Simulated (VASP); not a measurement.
A run of VASP 6.6.1:

The input POSCAR:

```
NbP
1.0
   -1.6857113892      1.6857113892      5.7887794882
    1.6857113892     -1.6857113892      5.7887794882
    1.6857113892      1.6857113892     -5.7887794882
Nb P
2 2
Direct
    0.7498223615      0.7498223615      0.0000000000
    0.4998223615      0.9998223615      0.5000000000
    0.3328062135      0.3328062135      0.0000000000
    0.0828062135      0.5828062135      0.5000000000
```

Contents of INCAR.step1:

```
PREC = Accurate
ENCUT = 520
ISMEAR = -1
SIGMA = 0.02
LREAL = F
LASPH = T
NELM = 60
NBANDS = 26
GGA = PE
ALGO = Normal
EDIFF = 1E-4
LWAVE = T
LCHARG = F
```

INCAR.step2

```
PREC = Accurate
ENCUT = 520
EDIFF = 1E-6
ISMEAR = -1
SIGMA = 0.02
LREAL = F
LASPH = T
NELM = 60
ALGO = Normal
ISIF = 2
LWAVE = F
LCHARG = F
METAGGA = R2SCAN
LMIXTAU = T
NBANDS = 26
ISTART = 1
```

Contents of KPOINTS:

```
regular mesh
0
Gamma
  8 8 8
```

Potentials or basis: VASP PAW PBE potentials, release 64 (Nb_sv, P).

The run is started by

```sh
$ cat potpaw_PBE.64/Nb_sv/POTCAR potpaw_PBE.64/P/POTCAR > POTCAR
$ cp INCAR.step1 INCAR
$ mpirun -np 1 vasp_std > vasp.out
$ cp INCAR.step2 INCAR
$ mpirun -np 1 vasp_std > vasp.out
```

Hardware: 1 thread of Intel(R) Xeon(R) 6975P-C (Granite Rapids) (shared host).

Problem. Estimate the wall time of this run.

Solution. Run time: 8.2 min on 1 thread of Intel(R) Xeon(R) 6975P-C (Granite Rapids), with other jobs on the host, peak memory 0.4 GiB. Counts: k points 59.
